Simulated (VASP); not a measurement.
# Pd (P6_3/mmc) in VASP: notebook, part 2 of 2

VASP 6.6.1. The steps go on from the part before.

### Step 3. Single point, LDA, collinear spin (13.07 Å³/atom)

This run uses another cell than the first one, of 13.07 Å³/atom.

Contents of INCAR:

```
PREC = Accurate ; ENCUT = 520
EDIFF = 1E-7 ; ISMEAR = -1
SIGMA = 0.05 ; LREAL = F
LASPH = T ; NELM = 150
ALGO = Normal ; ISIF = 2
LWAVE = F ; LCHARG = T
ISPIN = 2 ; MAGMOM = 0.5 -0.5
LORBIT = 11 ; LMAXMIX = 4
GGA = CA ; LELF = T
LVHAR = T ; NBANDS = 21
```

Contents of KPOINTS:

```
regular mesh
0
Gamma
  15 15 8
```

Contents of POSCAR:

```
Pd
1.0
    2.6165287713      0.0000000000      0.0000000000
   -1.3082643857      2.2659803857      0.0000000000
    0.0000000000      0.0000000000      4.4100408177
Pd
2
Direct
    0.3333333333      0.6666666667      0.2500000000
    0.6666666667      0.3333333333      0.7500000000
```

Potentials or basis: VASP PAW LDA potentials, release 64 (Pd).

Command:

```console
$ cat potpaw_LDA.64/Pd/POTCAR > POTCAR
$ mpirun -np 1 vasp_std > vasp.out
```

OUTCAR:

```text
PREC = Accurate
   ENCUT = 520
   EDIFF = 1E-7
   ISMEAR = -1
   LREAL = F
   LASPH = T
   NELM = 150
   ISIF = 2
   ISPIN = 2
   LORBIT = 11
   GGA = CA

 ion  position               nearest neighbor table
   1  0.333  0.667  0.250-   2 2.67   2 2.67   2 2.67   2 2.67   2 2.67   2 2.67
   2  0.667  0.333  0.750-   1 2.67   1 2.67   1 2.67   1 2.67   1 2.67   1 2.67

  LATTYP: Found a hexagonal cell.
 ALAT       =     2.6165287713
 C/A-ratio  =     1.6854547391

  Lattice vectors:

 A1 = (   2.6165287713,   0.0000000000,   0.0000000000)
[... 1371 lines left out ...]
  external PRESSURE =     238.6650049 kB  Pullay stress =       0.0000000 kB

 VOLUME and BASIS-vectors are now :
 -----------------------------------------------------------------------------
  energy-cutoff  :      520.00
  volume of cell :       26.15
      direct lattice vectors                 reciprocal lattice vectors
     2.616528771  0.000000000  0.000000000     0.382185746  0.220655043  0.000000000
    -1.308264386  2.265980386  0.000000000     0.000000000  0.441310086  0.000000000
     0.000000000  0.000000000  4.410040818     0.000000000  0.000000000  0.226755271

 POSITION                                       TOTAL-FORCE (eV/Angst)
 -----------------------------------------------------------------------------------
     -0.00000      1.51065      1.10251         0.000000      0.000000      0.000000
      1.30826      0.75533      3.30753        -0.000000     -0.000000      0.000000
 -----------------------------------------------------------------------------------
    total drift:                               -0.000000      0.000000     -0.000000

  FREE ENERGIE OF THE ION-ELECTRON SYSTEM (eV)
  ---------------------------------------------------
  free  energy   TOTEN  =       -12.7749721501 eV

  energy  without entropy=      -12.7399372585  energy(sigma->0) =      -12.75745470

 total charge

# of ion       s       p       d       tot
------------------------------------------
    1        0.556   0.624   8.561   9.741
    2        0.556   0.624   8.561   9.741
--------------------------------------------------
tot          1.112   1.247  17.123  19.482

 magnetization (x)

# of ion       s       p       d       tot
------------------------------------------
    1        0.000  -0.000  -0.000  -0.000
    2       -0.000   0.000   0.000   0.000
--------------------------------------------------
tot          0.000   0.000   0.000   0.000
```

OSZICAR:

```text
N       E                     dE             d eps       ncg     rms          rms(c)
DAV:   1     0.118861013121E+03    0.11886E+03   -0.10243E+04 11348   0.959E+02
DAV:   2    -0.104416282621E+02   -0.12930E+03   -0.12120E+03 12690   0.239E+02
DAV:   3    -0.134167790662E+02   -0.29752E+01   -0.29462E+01 13532   0.384E+01
DAV:   4    -0.134358869190E+02   -0.19108E-01   -0.19104E-01 14044   0.306E+00
DAV:   5    -0.134361428425E+02   -0.25592E-03   -0.25592E-03 14183   0.368E-01    0.166E+01
DAV:   6    -0.128344851644E+02    0.60166E+00   -0.88424E-01 14025   0.925E+00    0.809E+00
DAV:   7    -0.127853035615E+02    0.49182E-01   -0.71824E-02 15355   0.184E+00    0.317E+00
DAV:   8    -0.127764067583E+02    0.88968E-02   -0.78222E-03 13943   0.684E-01    0.874E-01
DAV:   9    -0.127749903308E+02    0.14164E-02   -0.58752E-04 14203   0.165E-01    0.870E-02
DAV:  10    -0.127749697336E+02    0.20597E-04   -0.48752E-05 14150   0.684E-02    0.430E-02
DAV:  11    -0.127749711616E+02   -0.14281E-05   -0.66445E-06 15167   0.181E-02    0.188E-02
DAV:  12    -0.127749715193E+02   -0.35770E-06   -0.57477E-07 14130   0.596E-03    0.736E-03
DAV:  13    -0.127749721883E+02   -0.66899E-06   -0.42289E-07 14637   0.475E-03    0.335E-03
DAV:  14    -0.127749721501E+02    0.38221E-07   -0.19131E-08  9590   0.118E-03
   1 F= -.12774972E+02 E0= -.12757455E+02  d E =-.350349E-01  mag=     0.0000
```

stdout:

```text
POSCAR found type information on POSCAR Pd
 POSCAR found :  1 types and       2 ions
 scaLAPACK will be used
 LDA part: xc-table for (Slater(with rela. corr.)+CA(PZ))
 , standard interpolation
 POSCAR, INCAR and KPOINTS ok, starting setup
 FFT: planning ... GRIDC
 FFT: planning ... GRID_SOFT
 FFT: planning ... GRID
 WAVECAR not read
 entering main loop
```

Run time: 77 s. Hardware: 1 thread of Intel Xeon Platinum 8488C (Sapphire Rapids), shared host; peak memory 0.21 GiB.

What came out:

| Item | Value |
| --- | --- |
| Free energy | -12.7750 eV |
| Pressure | 23.9 GPa |
| Band gap on the k mesh | zero (filled and empty bands overlap) |
| Net moment | 0.00 μB per cell |
| Valence electrons inside the program's atomic spheres | Pd 9.74 |

Levels at points of the mesh, in eV from the Fermi level:
Spin up:
| k point | band 7 | band 8 | band 9 | band 10 | band 11 | band 12 | band 13 | band 14 |
| --- | --- | --- | --- | --- | --- | --- | --- | --- |
| (0.00, 0.00, 0.00) | -2.97 | -1.98 | -1.98 | -0.28 | -0.28 | 0.36 | 7.76 | 17.23 |
| (0.00, 0.00, 0.50) | -3.42 | -3.42 | -0.84 | -0.84 | -0.84 | -0.84 | 14.75 | 14.75 |
Spin down:
```csv
k point,band 7,band 8,band 9,band 10,band 11,band 12,band 13,band 14
"(0.00, 0.00, 0.00)",-2.97,-1.98,-1.98,-0.28,-0.28,0.36,7.76,17.23
"(0.00, 0.00, 0.50)",-3.42,-3.42,-0.84,-0.84,-0.84,-0.84,14.75,14.75
```

Caveat: the cell stands under pressure.

### Step 4. Single point, LDA, collinear spin (13.64 Å³/atom)

This run uses another cell than the first one, of 13.64 Å³/atom.

Contents of INCAR:

```
SYSTEM = Pd
PREC = Accurate
ENCUT = 520
EDIFF = 1E-7
ISMEAR = -1
SIGMA = 0.05
LREAL = .FALSE.
LASPH = .TRUE.
NELM = 150
ALGO = Normal
ISIF = 2
LWAVE = .FALSE.
LCHARG = .TRUE.
ISPIN = 2
MAGMOM = 0.5 -0.5
LORBIT = 11
LMAXMIX = 4
LELF = .TRUE.
LVHAR = .TRUE.
NBANDS = 21
```

Contents of KPOINTS:

```
regular mesh
0
G
  15 15 8
  0 0 0
```

Contents of POSCAR:

```
Pd
1.0
    2.6539128046      0.0000000000      0.0000000000
   -1.3269564023      2.2983559082      0.0000000000
    0.0000000000      0.0000000000      4.4730499137
Pd
2
Direct
    0.3333333333      0.6666666667      0.2500000000
    0.6666666667      0.3333333333      0.7500000000
```

Command:

```console
$ cat potpaw_LDA.64/Pd/POTCAR > POTCAR
$ mpirun -np 1 vasp_std > vasp.out
```

It took 78 s on 1 thread of Intel Xeon Platinum 8488C (Sapphire Rapids), shared host; peak memory 0.21 GiB.

Results (log left out):

```yaml
Free_energy: -12.8961 eV
Pressure: 10.6 GPa
Band_gap_on_the_k_mesh: zero (filled and empty bands overlap)
Net_moment: 0.00 μB per cell
Valence_electrons_inside_the_program's_atomic_spheres: Pd 9.62
```

Stress tensor (GPa, compression positive):
```
11.07  0.00  0.00
 0.00 11.07  0.00
 0.00  0.00  9.73
```

Levels at points of the mesh, in eV from the Fermi level:
Spin up:
```csv
k point,band 6,band 7,band 8,band 9,band 10,band 11,band 12,band 13,band 14,band 15
"(0.00, 0.00, 0.00)",-2.77,-2.77,-1.85,-1.85,-0.26,-0.26,0.47,7.40,17.23,18.62
"(0.00, 0.00, 0.50)",-3.19,-3.19,-3.19,-0.79,-0.79,-0.79,-0.79,14.42,14.42,17.85
```
Spin down:
```csv
k point,band 6,band 7,band 8,band 9,band 10,band 11,band 12,band 13,band 14,band 15
"(0.00, 0.00, 0.00)",-2.77,-2.77,-1.85,-1.85,-0.26,-0.26,0.47,7.40,17.23,18.62
"(0.00, 0.00, 0.50)",-3.19,-3.19,-3.19,-0.79,-0.79,-0.79,-0.79,14.42,14.42,17.85
```

Caveat: the cell stands under pressure.

### Step 5. The runs side by side

```csv
cell,gap on the mesh (eV),pressure (GPa),moment (μB)
"a = 2.578, b = 2.578, c = 4.345 Å, angles 90.0, 90.0, 120.0°, 2 atoms",none,40.9,0.00
"a = 2.617, b = 2.617, c = 4.410 Å, angles 90.0, 90.0, 120.0°, 2 atoms",none,23.9,0.00
"a = 2.654, b = 2.654, c = 4.473 Å, angles 90.0, 90.0, 120.0°, 2 atoms",none,10.6,0.00
```

Alike in all rows: task single point; level LDA; potentials or basis VASP PAW LDA potentials, release 64 (Pd); spin collinear; k mesh 15 × 15 × 8; cutoff (eV) 520; smearing fermi-dirac 0.05 eV.

Caveats: the cell stands under pressure.

Total energies depend on the potentials used, so only differences within one code and one set of settings carry meaning.
